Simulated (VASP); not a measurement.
# TiGe8Mo3 (P1) in VASP: relaxation of cell and atoms with PBE

Aim: the relaxation of cell and atoms of TiGe8Mo3 with PBE.

All numbers are computed with VASP 6.6.1; they aren't measurements. Logs are shortened: lines on timing, memory, paths and dates and some standing lists are left out, and cuts for length are marked.

## (1) The cell of the first run

The typed cell holds 12 atoms: a = 3.249 Å, b = 6.561 Å, c = 8.323 Å, α = 91.03°, β = 89.21°, γ = 90.60°.

## (2) Relaxation of cell and atoms, PBE

Input file INCAR:

```
PREC     = Accurate       # precision mode
ENCUT    = 600            # plane-wave cutoff, eV
EDIFF    = 1E-7           # SCF threshold, eV
ISMEAR   = 0              # smearing method
SIGMA    = 0.2            # smearing width, eV
LREAL    = F              # projectors in reciprocal space
LASPH    = T              # aspherical terms in the spheres
NELM     = 60             # most SCF steps
ALGO     = Normal         # electronic algorithm
ISIF     = 3              # what is computed and relaxed
LWAVE    = F              # write WAVECAR
LCHARG   = F              # write CHGCAR
GGA      = PE             # functional
IBRION   = 2              # ionic algorithm
NSW      = 80             # ionic steps
EDIFFG   = -0.025         # ionic threshold
KPAR     = 4
```

Input file KPOINTS:

```
regular mesh
0
Gamma
  6 4 4
```

Input file POSCAR:

```
TiGe8Mo3
1.0
    3.2489185739     -0.0169367158      0.0224666966
   -0.0340038574      6.5606803990     -0.0591465673
    0.0563638984     -0.0739081550      8.3229097559
Ti Ge Mo
1 8 3
Direct
    0.6009997277      0.5184075094      0.4858244074
   -0.0323942906      0.7653604750      0.6545678748
    0.4690003957      0.0000792177      0.1968424414
    0.0456642359      0.2556682556      0.6639216367
    0.4389746817      0.4594506502      0.1261784866
   -0.0337482081      0.7868884495      0.3469340031
    0.4920332543     -0.0021490357      0.8292600673
    0.0563295429      0.2575805433      0.3393748344
    0.5005951415      0.4864127584      0.8507059215
    0.0391039405      0.7373519747      0.0194299032
    0.4539892375     -0.0237538107      0.4855554656
   -0.0305476590      0.2587030127      0.0014049582
```

Potentials or basis: VASP PAW PBE potentials, release 64 (Ti_sv, Ge_d, Mo_sv).

The run is started by

```bash
cat potpaw_PBE.64/Ti_sv/POTCAR potpaw_PBE.64/Ge_d/POTCAR potpaw_PBE.64/Mo_sv/POTCAR > POTCAR
mpirun -np 4 vasp_std > vasp.out
```

OUTCAR:

```text
PREC = Accurate
   ENCUT = 600
   EDIFF = 1E-7
   ISMEAR = 0
   LREAL = F
   LASPH = T
   NELM = 60
   ISIF = 3
   GGA = PE
   IBRION = 2
   NSW = 80
   EDIFFG = -0.025

 ion  position               nearest neighbor table
   1  0.601  0.518  0.486-   6 2.42   2 2.44   8 2.56   4 2.73   8 2.73   4 2.89  11 3.05
   2  0.968  0.765  0.655-   1 2.44  11 2.52   6 2.57   7 2.60  11 2.62   7 2.70   9 2.88  10 3.06

   3  0.469  0.000  0.197-  11 2.41   8 2.45   6 2.48   6 2.51  10 2.65   8 2.80  12 2.85  12 2.90
                            10 2.91
   4  0.046  0.256  0.664-   9 2.61   7 2.65  11 2.69   8 2.70   1 2.73   9 2.78  12 2.82   7 2.82
                             1 2.89  11 3.03
   5  0.439  0.459  0.126-  12 2.26   9 2.31  12 2.39  10 2.44   8 2.54  10 2.80
   6  0.966  0.787  0.347-  11 2.31  11 2.36   1 2.42   3 2.48   3 2.51   2 2.57  10 2.75
   7  0.492  0.998  0.829-   2 2.60   4 2.65   2 2.70  12 2.70  10 2.75  12 2.79   4 2.82  11 2.87
                            10 2.97
   8  0.056  0.258  0.339-   3 2.45   5 2.54   1 2.56  11 2.59   4 2.70   1 2.73   3 2.80  12 2.83
                            11 2.94
   9  0.501  0.486  0.851-   5 2.31  12 2.51  12 2.60   4 2.61  10 2.62  10 2.77   4 2.78   2 2.88

  10  0.039  0.737  0.019-   5 2.44   9 2.62   3 2.65   6 2.75   7 2.75   9 2.77   5 2.80   3 2.91
                             7 2.97   2 3.06  12 3.15  12 3.44
  11  0.454  0.976  0.486-   6 2.31   6 2.36   3 2.41   2 2.52   8 2.59   2 2.62   4 2.69   7 2.87
                             8 2.94   4 3.03   1 3.05
  12  0.969  0.259  0.001-   5 2.26   5 2.39   9 2.51   9 2.60   7 2.70   7 2.79   4 2.82   8 2.83
                             3 2.85   3 2.90  10 3.15  10 3.44

  LATTYP: Found a triclinic cell.
 ALAT       =     7.2909261030
 B/A-ratio  =     1.4409199888
 C/A-ratio  =     0.4456279424
 COS(alpha) =     0.0043488617
 COS(beta)  =     0.4362174333
 COS(gamma) =     0.5511596896

  Lattice vectors:

 A1 = (   3.2149147165,   6.5437436832,  -0.0366798707)
 A2 = (   0.0223600410,   6.4867722440,   8.2637631886)
 A3 = (   3.2489185739,  -0.0169367158,   0.0224666966)

Analysis of symmetry for initial positions (statically):
=====================================================================
 Subroutine PRICEL returns:
 Original cell was already a primitive cell.

 Routine SETGRP: Setting up the symmetry group for a
 triclinic supercell.

 Subroutine GETGRP returns: Found  1 space group operations
 (whereof  1 operations were pure point group operations)
 out of a pool of  2 trial point group operations.

The static configuration has the point symmetry C_1 .

Analysis of symmetry for dynamics (positions and initial velocities):
=====================================================================
 Subroutine PRICEL returns:
 Original cell was already a primitive cell.

[... 172 lines left out ...]
  ---------------------------------------------------
  ext. energy  EPLUGINS =         0.00000000
  ---------------------------------------------------
  free energy    TOTEN  =       -73.62720015 eV

  energy without entropy =      -73.52576906  energy(sigma->0) =      -73.57648461

 E-fermi :  10.3761     XC(G=0): -12.7773

 val. band max:       10.3755944786   @ k =   0.0000   0.5000   0.5000
 cond. band min:      10.3909965765   @ k =   0.0000  -0.0000   0.2500
 fundamental gap:      0.0154020979
 Fermi energy:        10.3760688731

 k-point     1 :       0.0000    0.0000    0.0000
  band No.  band energies     occupation
      1     -50.3905      2.00000
      2     -50.3320      2.00000
      3     -50.2891      2.00000
      4     -46.2665      2.00000
      5     -24.6935      2.00000
      6     -24.6288      2.00000
[... 2341 lines left out ...]
     94      13.3797      0.00000
     95      13.7246      0.00000

 [... further k-points ...]

 [bands above 95 left out]

------------------------ aborting loop because EDIFF is reached ----------------------------------------

  FORCE on cell =-STRESS in cart. coord.  units (eV):
  Direction    XX          YY          ZZ          XY          YZ          ZX
  --------------------------------------------------------------------------------------
  -------------------------------------------------------------------------------------
  Total       26.9812536     27.2215983     25.9908222      2.8891332      6.2081732      0.8885381
  in kB      243.7117009    245.8826458    234.7655003     26.0964733     56.0761364      8.0258362
  external PRESSURE =     241.4532823 kB  Pullay stress =       0.0000000 kB
[... 119 lines left out ...]
  FREE ENERGIE OF THE ION-ELECTRON SYSTEM (eV)
  ---------------------------------------------------
  free  energy   TOTEN  =       -77.4871319599 eV

  energy  without entropy=      -77.3862846911  energy(sigma->0) =      -77.43670833

[... ionic steps 4 to 15 ...]

--------------------------------------- Ionic step       16  -------------------------------------------

 number of electron     165.9999994 magnetization

------------------------ aborting loop because EDIFF is reached ----------------------------------------
[... 87 lines left out ...]
--------------------------------------- Ionic step       18  -------------------------------------------

 number of electron     165.9999994 magnetization

 Free energy of the ion-electron system (eV)
  ---------------------------------------------------
  ext. energy  EPLUGINS =         0.00000000
  ---------------------------------------------------
  free energy    TOTEN  =       -79.03363683 eV

  energy without entropy =      -78.94612879  energy(sigma->0) =      -78.98988281

 E-fermi :   9.5619     XC(G=0): -12.5490

 val. band max:        9.5577398374   @ k =   0.5000  -0.0000   0.2500
 cond. band min:       9.5655855288   @ k =   0.1667  -0.0000   0.5000
 fundamental gap:      0.0078456915
 Fermi energy:         9.5618961459

 k-point     1 :       0.0000    0.0000    0.0000
  band No.  band energies     occupation
      1     -51.2061      2.00000
      2     -51.1962      2.00000
      3     -51.1618      2.00000
      4     -47.0703      2.00000
      5     -25.4262      2.00000
      6     -25.3199      2.00000
[... 2341 lines left out ...]
     94      12.6792      0.00000
     95      13.2140      0.00000

 [... further k-points ...]

 [bands above 95 left out]

------------------------ aborting loop because EDIFF is reached ----------------------------------------

  FORCE on cell =-STRESS in cart. coord.  units (eV):
  Direction    XX          YY          ZZ          XY          YZ          ZX
  --------------------------------------------------------------------------------------
  -------------------------------------------------------------------------------------
  Total        0.1047589      0.1073037      0.0311215      0.0183484     -0.0163850     -0.0072781
  in kB        0.8970619      0.9188534      0.2664971      0.1571192     -0.1403064     -0.0623235
  external PRESSURE =       0.6941375 kB  Pullay stress =       0.0000000 kB
[... 27 lines left out ...]
  FREE ENERGIE OF THE ION-ELECTRON SYSTEM (eV)
  ---------------------------------------------------
  free  energy   TOTEN  =       -79.0336368327 eV

  energy  without entropy=      -78.9461287874  energy(sigma->0) =      -78.98988281

 reached required accuracy - stopping structural energy minimisation
```

CONTCAR:

```text
TiGe8Mo3
   1.00000000000000
     3.3444356002477202    0.0000766751284635    0.0000248178109849
    -0.0006433714889904    6.6789206193125628   -0.0005928656403953
     0.0005396541787561    0.0012370205850407    8.3762561226000862
  Ti              Ge              Mo
     1     8     3
Direct
     0.5001292066657690    0.5000946206691680    0.5000182453144194
     0.0004865892743337    0.7520587692366302    0.6621489373901576
     0.4997340040016625    0.0000855273846150    0.1624224606288719
     0.0004144511157359    0.2481489816842791    0.6628613548609622
     0.4994020205931866    0.4995350667769121    0.1606617529818364
     0.9998695722576477    0.7519400701920823    0.3370266885639292
     0.5000640854946263    0.9996008822407441    0.8377672407353720
     0.9995478556640567    0.2482679855743534    0.3378649008990032
     0.5003363292261324    0.5001850452223707    0.8393934457857807
     0.0000349227425248    0.7520490291000893    0.0000756955967137
     0.5000366095552485    0.0001176511741005    0.4998577523967673
     0.9999443534090693    0.2479163708446496    0.9999015250461899

  0.00000000E+00  0.00000000E+00  0.00000000E+00
  0.00000000E+00  0.00000000E+00  0.00000000E+00
  0.00000000E+00  0.00000000E+00  0.00000000E+00
  0.00000000E+00  0.00000000E+00  0.00000000E+00
  0.00000000E+00  0.00000000E+00  0.00000000E+00
  0.00000000E+00  0.00000000E+00  0.00000000E+00
  0.00000000E+00  0.00000000E+00  0.00000000E+00
  0.00000000E+00  0.00000000E+00  0.00000000E+00
  0.00000000E+00  0.00000000E+00  0.00000000E+00
  0.00000000E+00  0.00000000E+00  0.00000000E+00
  0.00000000E+00  0.00000000E+00  0.00000000E+00
  0.00000000E+00  0.00000000E+00  0.00000000E+00
```

Run time: 60 min. Hardware: 4 MPI ranks of Intel Xeon 6975P-C (Granite Rapids), shared host; peak memory 0.91 GiB.

What came out:

* Free energy: -79.0336 eV
* Relaxed volume: 15.59 Å³/atom
* Relaxed cell: a = 3.344 Å, b = 6.679 Å, c = 8.376 Å, α = 90.00°, β = 90.00°, γ = 90.00°
* Space group after relaxing (to 0.1 Å): Pmmm (No. 47)
* Energy gained by relaxing: 450.5 meV/atom
* Ionic steps: 18
* Pressure after relaxing: 0.1 GPa
* Largest force after relaxing: 0.021 eV/Å
* Band gap on the k mesh: zero (bands 83 and 84 overlap by 1.77 eV)

Forces in eV/Å, atoms in the order of the input:
```
Ti  -0.003  0.000 -0.001
Ge  -0.007 -0.008  0.015
Ge   0.004  0.006 -0.007
Ge  -0.005  0.000 -0.008
Ge   0.009  0.010 -0.005
Ge   0.000 -0.005  0.017
Ge   0.001  0.012 -0.004
Ge   0.007 -0.001 -0.020
Ge  -0.003 -0.002 -0.002
Mo  -0.003 -0.008 -0.002
Mo   0.000 -0.007  0.010
Mo   0.001  0.003  0.007
```

The path:
```tsv
step	energy change (eV)	largest force (eV/Å)	pressure (GPa)	volume (Å³)
1	0.0000	7.2927	24.15	177.38
2	-0.4628	0.9827	-19.55	240.78
3	-3.8599	1.7940	-7.33	203.83
4	-3.8823	1.8828	-6.23	202.14
5	-3.8856	1.9502	-5.36	200.90
6	-4.7204	1.5121	-0.15	190.32
7	-4.8566	1.2109	4.29	184.21
8	-5.2073	1.0588	0.23	187.71
9	-5.2105	1.0518	-0.14	188.09
10	-5.3604	0.3383	-0.66	188.16
11	-5.3712	0.2958	-0.73	188.18
12	-5.3908	0.2097	0.94	186.10
13	-5.3909	0.2142	0.85	186.22
14	-5.4026	0.0926	-0.17	187.47
15	-5.4027	0.0904	-0.19	187.51
16	-5.4059	0.0433	-0.03	187.29
17	-5.4060	0.0463	-0.05	187.26
18	-5.4064	0.0214	0.07	187.10
```

Final structure:
```
CELL_PARAMETERS angstrom
3.34444 0.00008 0.00002
-0.00064 6.67892 -0.00059
0.00054 0.00124 8.37626
ATOMIC_POSITIONS crystal
Ti 0.50013 0.50009 0.50002
Ge 0.00049 0.75206 0.66215
Ge 0.49973 0.00009 0.16242
Ge 0.00041 0.24815 0.66286
Ge 0.49940 0.49954 0.16066
Ge 0.99987 0.75194 0.33703
Ge 0.50006 0.99960 0.83777
Ge 0.99955 0.24827 0.33787
Ge 0.50034 0.50019 0.83939
Mo 0.00003 0.75205 0.00008
Mo 0.50004 0.00012 0.49986
Mo 0.99994 0.24792 0.99990
```

Levels at points of the mesh, in eV from the Fermi level:
```csv
k point,band 80,band 81,band 82,band 83,band 84,band 85,band 86,band 87
"(0.00, 0.00, 0.00)",-0.10,-0.05,-0.02,0.08,0.56,0.92,1.38,1.80
"(0.50, 0.00, 0.00)",-1.11,-0.86,-0.85,-0.09,0.64,1.79,1.89,1.95
"(0.00, 0.50, 0.00)",-0.79,-0.70,-0.10,0.06,0.39,0.84,0.89,1.32
"(0.50, 0.50, 0.00)",-1.76,-1.75,-1.51,-1.30,-0.78,1.75,1.79,1.80
"(0.00, 0.00, 0.50)",-0.78,0.04,0.56,0.76,1.02,1.08,1.39,1.86
"(0.50, 0.00, 0.50)",-1.41,-1.15,-1.11,-0.07,0.08,0.37,0.79,1.91
"(0.00, 0.50, 0.50)",-0.49,-0.43,-0.28,0.39,0.53,0.98,1.00,1.17
"(0.50, 0.50, 0.50)",-1.36,-1.30,-1.28,-0.93,-0.47,0.20,0.22,0.26
```
